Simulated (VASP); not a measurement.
Wanted: the native input for a VASP 6.6.1 run.

```
Task                   : single point
Functional             : PBE
Potentials or basis    : VASP PAW PBE potentials, release 64 (Nb_sv, H)
Cutoff                 : 520 eV
k mesh                 : 14 × 14 × 14
Occupations            : gaussian, width 0.1 eV
Spin                   : no spin polarisation
Dipole correction      : no
Further INCAR settings : ALGO = Fast; EDIFF = 1e-06; NBANDS = 20
```

The structure of NbH8 lies in POSCAR:

```
NbH8
1.0
   -3.5397860204      3.5397860204      1.4251052117
    3.5397860204     -3.5397860204      1.4251052117
    3.5397860204      3.5397860204     -1.4251052117
Nb H
1 8
Direct
    0.0000000000      0.0000000000      0.0000000000
    0.3614767519      0.3614767519      0.7229535038
    0.3614767519      0.6385232481      0.0000000000
    0.6385232481      0.6385232481      0.2770464962
    0.6385232481      0.3614767519      0.0000000000
    0.0000000000      0.2611367851      0.2611367851
    0.2611367851      0.0000000000      0.2611367851
    0.0000000000      0.7388632149      0.7388632149
    0.7388632149      0.0000000000      0.7388632149
```

The cell was generated, and may not be a known phase.

These files were run (other wordings do the same):

INCAR

```
SYSTEM = NbH8
PREC = Accurate
ENCUT = 520
EDIFF = 1E-6
ISMEAR = 0
SIGMA = 0.1
LREAL = .FALSE.
LASPH = .TRUE.
NELM = 80
ALGO = Fast
ISIF = 2
LWAVE = .FALSE.
LCHARG = .FALSE.
GGA = PE
NBANDS = 20
```

KPOINTS

```
regular mesh
0
G
  14 14 14
  0 0 0
```

Potentials or basis: VASP PAW PBE potentials, release 64 (Nb_sv, H).

Run with:

```console
$ cat potpaw_PBE.64/Nb_sv/POTCAR potpaw_PBE.64/H/POTCAR > POTCAR
$ mpirun -np 1 vasp_std > vasp.out
```

It gave:

- Pressure: -0.3 GPa
- Largest force: 0.006 eV/Å
- Band gap on the k mesh: zero (an odd number of electrons rules out a gap without spin polarisation)

Caveat: an odd number of electrons without spin polarisation forces a metal; a magnetic or distorted state may lie lower.

Run time: 15 min on 1 thread of Oxide Virtual Turin-like Processor (shared host), peak memory 0.44 GiB.
